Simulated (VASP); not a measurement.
# Ag3BiAs (Pm-3m) in VASP: a series of runs

The runs below take Ag3BiAs through relaxation of cell and atoms, single point, with PBE.

All numbers are computed with VASP 6.6.1; they aren't measurements. Logs are shortened: lines on timing, memory, paths and dates and some standing lists are left out, and cuts for length are marked.

### 1 The cell of the first run

It takes space group Pm-3m (No. 221, cubic). The conventional cell has a = 4.919 Å, b = 4.919 Å, c = 4.919 Å, α = 90.00°, β = 90.00°, γ = 90.00°. Within 3.2 Å of Ag (site symmetry 4/mmm) lie 2 Bi at 2.46 Å. Within 3.2 Å of Bi (site symmetry m-3m) lie 6 Ag at 2.46 Å. As (site symmetry m-3m) has 12 Ag at 3.48 Å and 8 Bi at 4.26 Å within 4.6 Å.

The cell was generated, and may not be a known phase.

### 2 Relaxation of cell and atoms, PBE

INCAR

```
SYSTEM = Ag3BiAs
PREC = Accurate
ENCUT = 500
EDIFF = 1E-7
ISMEAR = 0
SIGMA = 0.2
LREAL = .FALSE.
LASPH = .TRUE.
NELM = 120
ALGO = Normal
ISIF = 3
LWAVE = .FALSE.
LCHARG = .FALSE.
GGA = PE
IBRION = 2
NSW = 36
EDIFFG = -0.08
GGA_COMPAT = .FALSE.
NELMIN = 4
```

KPOINTS

```
Automatic mesh
0
G
  3 3 3
  0 0 0
```

POSCAR

```
Ag3BiAs
1.0
    4.9188082500      0.0000000000      0.0000000000
    0.0000000000      4.9188082500      0.0000000000
    0.0000000000      0.0000000000      4.9188082500
Ag Bi As
3 1 1
Direct
    0.5000000000      0.0000000000      0.0000000000
    0.0000000000      0.5000000000      0.0000000000
    0.0000000000      0.0000000000      0.5000000000
    0.0000000000      0.0000000000      0.0000000000
    0.5000000000      0.5000000000      0.5000000000
```

Potentials or basis: VASP PAW PBE potentials, release 64 (Ag, Bi_d, As).

On the command line:

```
cat potpaw_PBE.64/Ag/POTCAR potpaw_PBE.64/Bi_d/POTCAR potpaw_PBE.64/As/POTCAR > POTCAR
mpirun -np 1 vasp_std > vasp.out
```

OUTCAR:

```text
SYSTEM = Ag3BiAs
   PREC = Accurate
   ENCUT = 500
   EDIFF = 1E-7
   ISMEAR = 0
   LREAL = .FALSE.
   LASPH = .TRUE.
   NELM = 120
   ISIF = 3
   GGA = PE
   IBRION = 2
   NSW = 36
   EDIFFG = -0.08
   NELMIN = 4

 ion  position               nearest neighbor table
   1  0.500  0.000  0.000-   4 2.46   4 2.46   2 3.48   3 3.48   2 3.48   2 3.48   3 3.48   3 3.48
                             3 3.48   2 3.48
   2  0.000  0.500  0.000-   4 2.46   4 2.46   1 3.48   3 3.48   1 3.48   3 3.48   3 3.48   3 3.48
                             1 3.48   1 3.48
   3  0.000  0.000  0.500-   4 2.46   4 2.46   1 3.48   1 3.48   2 3.48   2 3.48   2 3.48   2 3.48
                             1 3.48   1 3.48
   4  0.000  0.000  0.000-   1 2.46   2 2.46   3 2.46   3 2.46   2 2.46   1 2.46
   5  0.500  0.500  0.500-

  LATTYP: Found a simple cubic cell.
 ALAT       =     4.9188082500

  Lattice vectors:

 A1 = (   4.9188082500,   0.0000000000,   0.0000000000)
 A2 = (   0.0000000000,   4.9188082500,   0.0000000000)
 A3 = (   0.0000000000,   0.0000000000,   4.9188082500)

Analysis of symmetry for initial positions (statically):
=====================================================================
 Subroutine PRICEL returns:
 Original cell was already a primitive cell.

 Routine SETGRP: Setting up the symmetry group for a
 simple cubic supercell.

 Subroutine GETGRP returns: Found 48 space group operations
 (whereof 48 operations were pure point group operations)
 out of a pool of 48 trial point group operations.

The static configuration has the point symmetry O_h .

Analysis of symmetry for dynamics (positions and initial velocities):
=====================================================================
 Subroutine PRICEL returns:
 Original cell was already a primitive cell.

 Routine SETGRP: Setting up the symmetry group for a
 simple cubic supercell.

 Subroutine GETGRP returns: Found 48 space group operations
 (whereof 48 operations were pure point group operations)
 out of a pool of 48 trial point group operations.

The dynamic configuration has the point symmetry O_h .

 Subroutine INISYM returns: Found 48 space group operations
 (whereof 48 operations are pure point group operations),
 and found     1 'primitive' translations

----------------------------------------------------------------------------------------

                                     Primitive cell

  volume of cell :     119.0090

  direct lattice vectors                    reciprocal lattice vectors
     4.918808250  0.000000000  0.000000000     0.203301277  0.000000000  0.000000000
     0.000000000  4.918808250  0.000000000     0.000000000  0.203301277  0.000000000
     0.000000000  0.000000000  4.918808250     0.000000000  0.000000000  0.203301277

  length of vectors
[... 55 lines left out ...]
   NGX,Y,Z   is equivalent  to a cutoff of  12.17, 12.17, 12.17 a.u.
   NGXF,Y,Z  is equivalent  to a cutoff of  24.33, 24.33, 24.33 a.u.
 SYSTEM =  Ag3BiAs
   PREC   = accura    normal or accurate (medium, high low for compatibility)
   ISTART =      0    job   : 0-new  1-cont  2-samecut
   ICHARG =      2    charge: 1-file 2-atom 10-const
   ISPIN  =      1    spin polarized calculation?
   LNONCOLLINEAR =      F non collinear calculations
   LSORBIT =      F    spin-orbit coupling
   LASPH  =      T    aspherical Exc in radial PAW
   ENCUT  =  500.0 eV  36.75 Ry    6.06 a.u.   8.97  8.97  8.97*2*pi/ulx,y,z
   NELM   =    120;   NELMIN=  4; NELMDL= -5     # of ELM steps
   EDIFF  = 0.1E-06   stopping-criterion for ELM
   LREAL  =      F    real-space projection
   EDIFFG = -.8E-01   stopping-criterion for IOM
   NSW    =     36    number of steps for IOM
   IBRION =      2    ionic relax: 0-MD 1-quasi-New 2-CG
   NFREE  =      1    steps in history (QN), initial steepest desc. (CG)
   ISIF   =      3    stress and relaxation
   ISYM   =      2    0-nonsym 1-usesym 2-fastsym
   POTIM  = 0.5000    time-step for ionic-motion
   TEBEG  =    0.0;   TEEND  =   0.0 temperature during run
   PSTRESS=    0.0 pullay stress
   NELECT =      53.0000    total number of electrons
   NUPDOWN=      -1.0000    fix difference up-down
   EMIN   =  10.00;   EMAX   =-10.00  energy-range for DOS
   EFERMI =   0.00;   METHOD = LEGACY
   ISMEAR =     0;   SIGMA  =   0.20  broadening in eV -4-tet -1-fermi 0-gaus
   EFERMI_NEDOS =   21; number of points for ismear=-14 and -15
   IALGO  =     38    algorithm
   IMIX   =      4    mixing-type and parameters
     AMIX     =   0.40;   BMIX     =  1.00
     AMIX_MAG =   1.60;   BMIX_MAG =  1.00
  volume/ion in A,a.u.               =      23.80       160.62
  Fermi-wavevector in a.u.,A,eV,Ry     =   1.250183  2.362503 21.265326  1.562957
  Thomas-Fermi vector in A             =   2.384189
   LORBIT       =      0    0 simple, 1 ext, 2 COOP (PROOUT), +10 PAW based schemes
   GGA     = PE    functional components
   LHFCALC =     F    Hartree Fock is set to
   AEXX    =    0.0000 exact exchange contribution
   IVDW    =     0    specifies the selected vdW correction
   LEPSILON=     F    determine dielectric tensor
   LRPA    =     F    only Hartree local field effects (RPA)
 conjugate gradient relaxation of ions
 non-spin polarized calculation
 Gauss-broadening in eV      SIGMA  =   0.20
  energy-cutoff  :      500.00
  volume of cell :      119.01
 maximum number of plane-waves:      3025
 NGX is ok and might be reduce to    36

--------------------------------------- Ionic step        1  -------------------------------------------

 number of electron      53.0000008 magnetization

 Free energy of the ion-electron system (eV)
  ---------------------------------------------------
  ext. energy  EPLUGINS =         0.00000000
  ---------------------------------------------------
  free energy    TOTEN  =       -10.47926844 eV

  energy without entropy =      -10.35109385  energy(sigma->0) =      -10.41518115

 E-fermi :   5.8016     XC(G=0): -10.3050

 val. band max:        5.7571646236   @ k =   0.3333   0.0000   0.0000
 cond. band min:       5.9335044259   @ k =   0.0000   0.0000   0.0000
 fundamental gap:      0.1763398023
 Fermi energy:         5.8015772994

 k-point     1 :       0.0000    0.0000    0.0000
  band No.  band energies     occupation
      1     -17.3009      2.00000
      2     -17.3009      2.00000
      3     -17.0314      2.00000
      4     -17.0314      2.00000
      5     -17.0314      2.00000
      6      -7.3866      2.00000
[... 202 lines left out ...]
--------------------------------------- Ionic step        3  -------------------------------------------

 number of electron      53.0000026 magnetization

 Free energy of the ion-electron system (eV)
  ---------------------------------------------------
  ext. energy  EPLUGINS =         0.00000000
  ---------------------------------------------------
  free energy    TOTEN  =       -11.99867380 eV

  energy without entropy =      -11.85243576  energy(sigma->0) =      -11.92555478

 E-fermi :   3.2385     XC(G=0):  -9.0828

 val. band max:        3.2346097157   @ k =   0.3333   0.0000   0.0000
 cond. band min:       3.3192574073   @ k =   0.3333   0.3333   0.0000
 fundamental gap:      0.0846476916
 Fermi energy:         3.2384925020

 k-point     1 :       0.0000    0.0000    0.0000
  band No.  band energies     occupation
      1     -19.0495      2.00000
      2     -19.0495      2.00000
      3     -18.9290      2.00000
      4     -18.9290      2.00000
      5     -18.9290      2.00000
      6      -8.2332      2.00000
[... 157 lines left out ...]
  FREE ENERGIE OF THE ION-ELECTRON SYSTEM (eV)
  ---------------------------------------------------
  free  energy   TOTEN  =       -11.9986738010 eV

  energy  without entropy=      -11.8524357550  energy(sigma->0) =      -11.92555478

 reached required accuracy - stopping structural energy minimisation
```

Wall time 67 s (1 thread of Intel Xeon 8481C, shared host); peak memory 0.21 GiB.

What came out:

| Property | Result |
| --- | --- |
| Free energy | -11.9987 eV |
| Relaxed volume | 30.60 Å³/atom |
| Relaxed cell | a = 5.349 Å, b = 5.349 Å, c = 5.349 Å, α = 90.00°, β = 90.00°, γ = 90.00° |
| Space group after relaxing (to 0.1 Å) | Pm-3m (No. 221) |
| Energy gained by relaxing | 303.9 meV/atom |
| Ionic steps | 3 |
| Pressure after relaxing | 0.2 GPa |
| Band gap on the k mesh | zero (an odd number of electrons rules out a gap without spin polarisation) |

The path:
```
step  energy change (eV)  largest force (eV/Å)  pressure (GPa)  volume (Å³)
   1              0.0000                0.0000           18.12       119.01
   2             -1.3346                0.0000           -3.00       171.65
   3             -1.5194                0.0000            0.23       153.01
```

Final structure:
```
CELL_PARAMETERS angstrom
5.34857 0.00000 0.00000
0.00000 5.34857 0.00000
0.00000 0.00000 5.34857
ATOMIC_POSITIONS crystal
Ag 0.50000 0.00000 0.00000
Ag 0.00000 0.50000 0.00000
Ag 0.00000 0.00000 0.50000
Bi 0.00000 0.00000 0.00000
As 0.50000 0.50000 0.50000
```

Caveat: the k points lie up to 0.39 Å⁻¹ apart in the final cell, too coarse for converged energies and pressures of a metal; the volume moved by over 15 % at a fixed basis, so the end points are rough; spin-orbit coupling is left out, which moves the levels of the heavy elements.

### 3 Single point, PBE

This run uses another cell than the first one, of 25.08 Å³/atom.

INCAR

```
SYSTEM = Ag3BiAs
PREC = Accurate ; ENCUT = 500
EDIFF = 1E-6 ; ISMEAR = 0
SIGMA = 0.2 ; LREAL = .FALSE.
LASPH = .TRUE. ; NELM = 120
ALGO = Normal ; ISIF = 2
LWAVE = .FALSE. ; LCHARG = .TRUE.
GGA = PE ; LELF = .TRUE.
LVHAR = .TRUE. ; NBANDS = 34
GGA_COMPAT = .FALSE.
```

KPOINTS is that of step 2.

POSCAR

```
Ag3BiAs
1.0
    5.0052784376      0.0000000000      0.0000000000
    0.0000000000      5.0052784376      0.0000000000
    0.0000000000      0.0000000000      5.0052784376
Ag Bi As
3 1 1
Direct
    0.0000000000      0.5000000000      0.5000000000
    0.5000000000      0.0000000000      0.5000000000
    0.5000000000      0.5000000000      0.0000000000
    0.0000000000      0.0000000000      0.0000000000
    0.5000000000      0.5000000000      0.5000000000
```

Potentials or basis: VASP PAW PBE potentials, release 64 (Ag, Bi_d, As).

On the command line:

```
cat potpaw_PBE.64/Ag/POTCAR potpaw_PBE.64/Bi_d/POTCAR potpaw_PBE.64/As/POTCAR > POTCAR
mpirun -np 1 vasp_std > vasp.out
```

Run time: 22 s. Hardware: 1 thread of Intel Xeon 8481C, shared host; peak memory 0.24 GiB.

It converged, with:

```yaml
Free_energy: -14.8339 eV
Pressure: 0.1 GPa
Band_gap_on_the_k_mesh: zero (an odd number of electrons rules out a gap without spin polarisation)
```

Levels at points of the mesh, in eV from the Fermi level:
| k point | band 24 | band 25 | band 26 | band 27 | band 28 | band 29 |
| --- | --- | --- | --- | --- | --- | --- |
| (0.00, 0.00, 0.00) | -2.98 | -2.98 | 0.04 | 0.04 | 0.04 | 1.25 |

Caveat: the k points lie up to 0.42 Å⁻¹ apart, too coarse for converged energies and pressures of a metal; spin-orbit coupling is left out, which moves the levels of the heavy elements.

The gap in the log of VASP goes by the Fermi energy; the results here count the filled bands.